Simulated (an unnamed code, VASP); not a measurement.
## One calculation of Au, two programs

POSCAR

```
Au
1.0
   -1.7374639859      1.6582311006      1.6582311006
    1.6582311006     -1.7374639859      1.6582311006
    1.6582311006      1.6582311006     -1.7374639859
Au
1
Direct
    0.0000000000      0.0000000000      0.0000000000
```

INCAR.step1

```
SYSTEM = Au
  PREC = Accurate
  ENCUT = 520
  ISMEAR = 0
  SIGMA = 0.15
  LREAL = .False.
  LASPH = .True.
  NELM = 100
  NBANDS = 12
  GGA = PE
  ALGO = Normal
  EDIFF = 1E-4
  LWAVE = .True.
  LCHARG = .False.
```

File INCAR.step2:

```
SYSTEM = Au
  PREC = Accurate
  ENCUT = 520
  EDIFF = 1E-6
  ISMEAR = 0
  SIGMA = 0.15
  LREAL = .False.
  LASPH = .True.
  NELM = 100
  ALGO = Normal
  ISIF = 2
  LWAVE = .False.
  LCHARG = .True.
  METAGGA = R2SCAN
  LMIXTAU = .True.
  LELF = .True.
  LVHAR = .True.
  NBANDS = 12
  ISTART = 1
```

Contents of KPOINTS:

```
regular mesh
0
Gamma
  22 22 22
  0 0 0
```

Input for the unnamed code:

```yaml
crystal:
  lattice:
    - [-1.7374639859, 1.6582311006, 1.6582311006]
    - [1.6582311006, -1.7374639859, 1.6582311006]
    - [1.6582311006, 1.6582311006, -1.7374639859]
  atoms:
    - { symbol: Au, position: [0.0, 0.0, 0.0] }
basis:
  ecutwfc: 500
kpoints:
  mp_grid: { grid: [22, 22, 22] }
hamiltonian:
  xc: r2scan
scf:
  occupations: { method: gaussian, width: 0.15 }
output:
  forces: true
  stress: true
  eigenvalues: true
```

Alike in both runs: task single point; functional r2SCAN; k mesh 22 × 22 × 22; occupations gaussian, width 0.15 eV; no spin polarisation.

|  | VASP | unnamed code |
| --- | --- | --- |
| version | VASP 6.6.1 | unnamed code |
| potentials or method | VASP PAW PBE potentials, release 64 (Au) | scalar-relativistic, plane waves, PAW |
| plane-wave cutoff (eV) | 520 | 500 |
| valence electrons in the cell | 11 | 19 |

|  | VASP | unnamed code | unnamed code less VASP |
| --- | --- | --- | --- |
| gap on the k mesh at the Fermi level (eV) | none | none | - |
| pressure (GPa) | -3.1 | -3.3 | -0.23 |
| traceless stress, the component that is largest in VASP (GPa) | 3.38 | 3.32 | -0.055 |

VASP's potentials were made for PBE, not for r2SCAN. A gap of «none» marks a metal or a gap that the smearing closes. VASP's potentials hold 11 valence electrons a cell and the unnamed code's 19, so a difference there can come from the potentials and not from the codes.

Neither program's run includes spin-orbit coupling.

Time and hardware:

|  | unnamed code | VASP |
| --- | --- | --- |
| wall time | 27 s | not given |
| run on | 1 thread | 1 core |
| processor | AMD EPYC 7R43 (Zen 3) | Intel Xeon 8259CL |
| launch command | `dft run input.yaml --threads 1 --pin off --max-ram 2560MiB --backend cpu --events-out ev --progress --plain --runs-dir out` | `mpirun -np 1 vasp_std > vasp.out` |

Each run was timed once on a host shared with other jobs, which can slow it. A run may also have computed things that aren't shown. The unnamed code was a development build.
